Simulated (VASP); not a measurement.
# ZrB (Pm-3m) in VASP: single point with PBE

Aim: the single point of ZrB with PBE.

All numbers are computed with VASP 6.6.1; they aren't measurements. Logs are shortened: lines on timing, memory, paths and dates and some standing lists are left out, and cuts for length are marked.

### Step 1. The cell of the first run

Symmetry: Pm-3m, No. 221, cubic system. Conventional cell: a = 3.022 Å, b = 3.022 Å, c = 3.022 Å, α = 90.00°, β = 90.00°, γ = 90.00°. Within 3.5 Å of Zr (site symmetry m-3m) lie 8 B at 2.62 Å and 6 Zr at 3.02 Å. Within 3.5 Å of B (site symmetry m-3m) lie 8 Zr at 2.62 Å and 6 B at 3.02 Å.

### Step 2. Single point, PBE

Contents of INCAR:

```
PREC = Accurate
ENCUT = 500
EDIFF = 1E-6
ISMEAR = 1
SIGMA = 0.05
LREAL = False
LASPH = True
NELM = 120
ALGO = Normal
ISIF = 2
LWAVE = False
LCHARG = False
GGA = PE
NBANDS = 14
GGA_COMPAT = False
```

Contents of KPOINTS:

```
Automatic mesh
0
Gamma
  8 8 8
```

Contents of POSCAR:

```
ZrB
1.0
    3.0217190806      0.0000000000      0.0000000000
    0.0000000000      3.0217190806      0.0000000000
    0.0000000000      0.0000000000      3.0217190806
Zr B
1 1
Direct
    0.0000000000      0.0000000000      0.0000000000
    0.5000000000      0.5000000000      0.5000000000
```

Potentials or basis: VASP PAW PBE potentials, release 64 (Zr_sv, B).

Command:

```
> cat potpaw_PBE.64/Zr_sv/POTCAR potpaw_PBE.64/B/POTCAR > POTCAR
> mpirun -np 1 vasp_std > vasp.out
```

OUTCAR:

```text
PREC = Accurate
   ENCUT = 500
   EDIFF = 1E-6
   ISMEAR = 1
   LREAL = False
   LASPH = True
   NELM = 120
   ISIF = 2
   GGA = PE

 ion  position               nearest neighbor table
   1  0.000  0.000  0.000-   2 2.62   2 2.62   2 2.62   2 2.62   2 2.62   2 2.62   2 2.62   2 2.62

   2  0.500  0.500  0.500-   1 2.62   1 2.62   1 2.62   1 2.62   1 2.62   1 2.62   1 2.62   1 2.62

  LATTYP: Found a simple cubic cell.
 ALAT       =     3.0217190806

  Lattice vectors:

 A1 = (   3.0217190806,   0.0000000000,   0.0000000000)
 A2 = (   0.0000000000,   3.0217190806,   0.0000000000)
 A3 = (   0.0000000000,   0.0000000000,   3.0217190806)

Analysis of symmetry for initial positions (statically):
=====================================================================
 Subroutine PRICEL returns:
 Original cell was already a primitive cell.

 Routine SETGRP: Setting up the symmetry group for a
 simple cubic supercell.

 Subroutine GETGRP returns: Found 48 space group operations
 (whereof 48 operations were pure point group operations)
 out of a pool of 48 trial point group operations.

The static configuration has the point symmetry O_h .

Analysis of symmetry for dynamics (positions and initial velocities):
=====================================================================
 Subroutine PRICEL returns:
 Original cell was already a primitive cell.

 Routine SETGRP: Setting up the symmetry group for a
 simple cubic supercell.

 Subroutine GETGRP returns: Found 48 space group operations
 (whereof 48 operations were pure point group operations)
 out of a pool of 48 trial point group operations.

The dynamic configuration has the point symmetry O_h .

 Subroutine INISYM returns: Found 48 space group operations
 (whereof 48 operations are pure point group operations),
 and found     1 'primitive' translations

----------------------------------------------------------------------------------------

                                     Primitive cell

  volume of cell :      27.5907

  direct lattice vectors                    reciprocal lattice vectors
     3.021719081  0.000000000  0.000000000     0.330937448  0.000000000  0.000000000
     0.000000000  3.021719081  0.000000000     0.000000000  0.330937448  0.000000000
     0.000000000  0.000000000  3.021719081     0.000000000  0.000000000  0.330937448

  length of vectors
     3.021719081  3.021719081  3.021719081     0.330937448  0.330937448  0.330937448

  position of ions in fractional coordinates (direct lattice)
     0.000000000  0.000000000  0.000000000
     0.500000000  0.500000000  0.500000000

  ion indices of the primitive-cell ions
   primitive index   ion index
                 1           1
                 2           2

----------------------------------------------------------------------------------------

 KPOINTS: Automatic mesh

Automatic generation of k-mesh.
 Grid dimensions read from file:
 generate k-points for:    8    8    8

 Generating k-lattice:

  Cartesian coordinates                     Fractional coordinates (reciprocal lattice)
     0.041367181  0.000000000  0.000000000     0.125000000  0.000000000  0.000000000
     0.000000000  0.041367181  0.000000000     0.000000000  0.125000000  0.000000000
     0.000000000  0.000000000  0.041367181     0.000000000  0.000000000  0.125000000

  Length of vectors
     0.041367181  0.041367181  0.041367181

  Shift w.r.t. Gamma in fractional coordinates (k-lattice)
     0.000000000  0.000000000  0.000000000

 Subroutine IBZKPT returns following result:
 ===========================================

 Found     35 irreducible k-points:

 Following reciprocal coordinates:
            Coordinates               Weight
  0.000000  0.000000  0.000000      1.000000
  0.125000  0.000000  0.000000      6.000000
  0.250000  0.000000  0.000000      6.000000
  0.375000  0.000000  0.000000      6.000000
  0.500000  0.000000  0.000000      3.000000
  0.125000  0.125000  0.000000     12.000000
[... 16 lines left out ...]
  0.375000  0.375000  0.125000     24.000000
  0.500000  0.375000  0.125000     24.000000
 [... further k-points ...]
   k-points           NKPTS =     35   k-points in BZ     NKDIM =     35   number of bands    NBANDS=     14
   number of dos      NEDOS =    301   number of ions     NIONS =      2
   total plane-waves  NPLWV =  13824
   dimension x,y,z NGX =    24 NGY =   24 NGZ =   24
   dimension x,y,z NGXF=    48 NGYF=   48 NGZF=   48
   ions per type =               1   1
   NGX,Y,Z   is equivalent  to a cutoff of  13.20, 13.20, 13.20 a.u.
   NGXF,Y,Z  is equivalent  to a cutoff of  26.41, 26.41, 26.41 a.u.
 SYSTEM =  unknown system
   PREC   = accura    normal or accurate (medium, high low for compatibility)
   ISTART =      0    job   : 0-new  1-cont  2-samecut
   ICHARG =      2    charge: 1-file 2-atom 10-const
   ISPIN  =      1    spin polarized calculation?
   LNONCOLLINEAR =      F non collinear calculations
   LSORBIT =      F    spin-orbit coupling
   LASPH  =      T    aspherical Exc in radial PAW
   ENCUT  =  500.0 eV  36.75 Ry    6.06 a.u.   5.51  5.51  5.51*2*pi/ulx,y,z
   NELM   =    120;   NELMIN=  2; NELMDL= -5     # of ELM steps
   EDIFF  = 0.1E-05   stopping-criterion for ELM
   LREAL  =      F    real-space projection
   EDIFFG = 0.1E-04   stopping-criterion for IOM
   NSW    =      0    number of steps for IOM
   IBRION =     -1    ionic relax: 0-MD 1-quasi-New 2-CG
   NFREE  =      0    steps in history (QN), initial steepest desc. (CG)
   ISIF   =      2    stress and relaxation
   ISYM   =      2    0-nonsym 1-usesym 2-fastsym
   POTIM  = 0.5000    time-step for ionic-motion
   TEBEG  =    0.0;   TEEND  =   0.0 temperature during run
   PSTRESS=    0.0 pullay stress
   NELECT =      15.0000    total number of electrons
   NUPDOWN=      -1.0000    fix difference up-down
   EMIN   =  10.00;   EMAX   =-10.00  energy-range for DOS
   EFERMI =   0.00;   METHOD = LEGACY
   ISMEAR =     1;   SIGMA  =   0.05  broadening in eV -4-tet -1-fermi 0-gaus
   EFERMI_NEDOS =   21; number of points for ismear=-14 and -15
   IALGO  =     38    algorithm
   IMIX   =      4    mixing-type and parameters
     AMIX     =   0.40;   BMIX     =  1.00
     AMIX_MAG =   1.60;   BMIX_MAG =  1.00
  volume/ion in A,a.u.               =      13.80        93.10
  Fermi-wavevector in a.u.,A,eV,Ry     =   1.336138  2.524934 24.289985  1.785264
  Thomas-Fermi vector in A             =   2.464787
   LORBIT       =      0    0 simple, 1 ext, 2 COOP (PROOUT), +10 PAW based schemes
   GGA     = PE    functional components
   LHFCALC =     F    Hartree Fock is set to
   AEXX    =    0.0000 exact exchange contribution
   IVDW    =     0    specifies the selected vdW correction
   LEPSILON=     F    determine dielectric tensor
   LRPA    =     F    only Hartree local field effects (RPA)
 non-spin polarized calculation
 Methfessel and Paxton  Order N= 1 SIGMA  =   0.05
  energy-cutoff  :      500.00
  volume of cell :       27.59
 maximum number of plane-waves:       739
 NGX is ok and might be reduce to    24

 number of electron      14.9999999 magnetization

 Free energy of the ion-electron system (eV)
  ---------------------------------------------------
  ext. energy  EPLUGINS =         0.00000000
  ---------------------------------------------------
  free energy    TOTEN  =       -14.96028852 eV

  energy without entropy =      -14.96064490  energy(sigma->0) =      -14.96040731

 E-fermi :   9.6537     XC(G=0): -11.8574

 val. band max:        9.6143516044   @ k =   0.2500   0.1250   0.1250
 cond. band min:       9.6751767599   @ k =   0.3750   0.2500   0.0000
 fundamental gap:      0.0608251555
 Fermi energy:         9.6536887024

 k-point     1 :       0.0000    0.0000    0.0000
  band No.  band energies     occupation
      1     -39.1137      2.00000
      2     -16.7505      2.00000
      3     -16.7505      2.00000
      4     -16.7505      2.00000
      5      -0.1852      2.00000
      6       7.6153      2.00000
      7       7.6153      2.00000
      8      11.9841      0.00000
      9      11.9841      0.00000
     10      11.9841      0.00000
     11      14.0961      0.00000
     12      14.0961      0.00000
     13      14.0961      0.00000
     14      19.9811      0.00000

 k-point     2 :       0.1250    0.0000    0.0000
  band No.  band energies     occupation
      1     -39.0994      2.00000
      2     -16.8999      2.00000
      3     -16.7366      2.00000
      4     -16.7366      2.00000
      5       0.1199      2.00000
      6       7.5876      2.00000
      7       7.7428      2.00000
      8      11.2512      0.00000
      9      11.2512      0.00000
     10      11.8175      0.00000
     11      14.1546      0.00000
     12      14.8659      0.00000
     13      14.8659      0.00000
     14      20.3799      0.00000

 k-point     3 :       0.2500    0.0000    0.0000
  band No.  band energies     occupation
      1     -39.0644      2.00000
      2     -17.2465      2.00000
      3     -16.7028      2.00000
      4     -16.7028      2.00000
      5       0.9539      2.00000
      6       6.8902      2.00000
      7       8.0780      2.00000
      8      10.1688     -0.00000
      9      10.1688     -0.00000
     10      12.4261      0.00000
     11      14.3005      0.00000
     12      16.1422      0.00000
     13      16.1422      0.00000
     14      20.5680      0.00000

 k-point     4 :       0.3750    0.0000    0.0000
  band No.  band energies     occupation
      1     -39.0291      2.00000
      2     -17.5754      2.00000
      3     -16.6688      2.00000
      4     -16.6688      2.00000
      5       2.1528      2.00000
      6       5.4306      2.00000
      7       8.4640      2.00000
      8       9.3943      2.00000
      9       9.3943      2.00000
     10      14.2596      0.00000
     11      14.4538      0.00000
     12      17.3539      0.00000
     13      17.3539      0.00000
     14      18.8859      0.00000

 k-point     5 :       0.5000    0.0000    0.0000
  band No.  band energies     occupation
      1     -39.0144      2.00000
      2     -17.7071      2.00000
      3     -16.6547      2.00000
      4     -16.6547      2.00000
      5       3.2548      2.00000
      6       4.1840      2.00000
      7       8.6438      2.00000
      8       9.1183      2.00000
      9       9.1183      2.00000
     10      14.5197      0.00000
     11      15.5780      0.00000
[... 276 lines left out ...]
 k-point    22 :       0.5000    0.2500    0.1250
  band No.  band energies     occupation
      1     -38.9535      2.00000
      2     -17.6044      2.00000
      3     -17.0976      2.00000
      4     -16.7451      2.00000
      5       2.9069      2.00000
      6       5.7127      2.00000
      7       7.4545      2.00000
      8       9.8463     -0.00000
      9      10.5861     -0.00000
     10      12.2806      0.00000
     11      14.4667      0.00000
     12      15.6651      0.00000
     13      17.6871      0.00000
     14      20.4252      0.00000

 k-point    23 :       0.3750    0.3750    0.1250
  band No.  band energies     occupation
      1     -38.9339      2.00000
      2     -17.4337      2.00000
      3     -17.4141      2.00000
      4     -16.7261      2.00000
      5       2.6590      2.00000
      6       6.4665      2.00000
      7       7.3307      2.00000
      8       9.7081     -0.06409
      9      10.9020      0.00000
     10      12.3907      0.00000
     11      13.7618      0.00000
     12      15.4109      0.00000
     13      17.0252      0.00000
     14      19.6202      0.00000

 k-point    24 :       0.5000    0.3750    0.1250
  band No.  band energies     occupation
      1     -38.9198      2.00000
      2     -17.5472      2.00000
      3     -17.4012      2.00000
      4     -16.7119      2.00000
      5       2.6576      2.00000
      6       6.6458      2.00000
      7       7.1815      2.00000
      8       9.6757      0.32984
      9      11.2457      0.00000
     10      12.4085      0.00000
     11      13.2244      0.00000
     12      15.8184      0.00000
     13      17.0175      0.00000
     14      20.0019      0.00000

 [... further k-points ...]

------------------------ aborting loop because EDIFF is reached ----------------------------------------

  FORCE on cell =-STRESS in cart. coord.  units (eV):
  Direction    XX          YY          ZZ          XY          YZ          ZX
  --------------------------------------------------------------------------------------
  -------------------------------------------------------------------------------------
  Total        0.0244062      0.0244062      0.0244062      0.0000000      0.0000000     -0.0000000
  in kB        1.4172551      1.4172551      1.4172551      0.0000000      0.0000000     -0.0000000
  external PRESSURE =       1.4172551 kB  Pullay stress =       0.0000000 kB

 VOLUME and BASIS-vectors are now :
 -----------------------------------------------------------------------------
  energy-cutoff  :      500.00
  volume of cell :       27.59
      direct lattice vectors                 reciprocal lattice vectors
     3.021719081  0.000000000  0.000000000     0.330937448  0.000000000  0.000000000
     0.000000000  3.021719081  0.000000000     0.000000000  0.330937448  0.000000000
     0.000000000  0.000000000  3.021719081     0.000000000  0.000000000  0.330937448

 POSITION                                       TOTAL-FORCE (eV/Angst)
 -----------------------------------------------------------------------------------
      0.00000      0.00000      0.00000         0.000000      0.000000      0.000000
      1.51086      1.51086      1.51086         0.000000      0.000000      0.000000
 -----------------------------------------------------------------------------------
    total drift:                                0.000000      0.000000      0.000000

  FREE ENERGIE OF THE ION-ELECTRON SYSTEM (eV)
  ---------------------------------------------------
  free  energy   TOTEN  =       -14.9602885167 eV

  energy  without entropy=      -14.9606449020  energy(sigma->0) =      -14.96040731
```

Run time: 7.3 s. Hardware: 1 thread of Intel Xeon 8481C, shared host; peak memory 0.14 GiB.

Results:

```yaml
Free_energy: -14.9603 eV
Pressure: 0.1 GPa
Band_gap_on_the_k_mesh: zero (an odd number of electrons rules out a gap without spin polarisation)
```

Caveat: an odd number of electrons without spin polarisation forces a metal; a magnetic or distorted state may lie lower.

The gap in the log of VASP goes by the Fermi energy; the results here count the filled bands.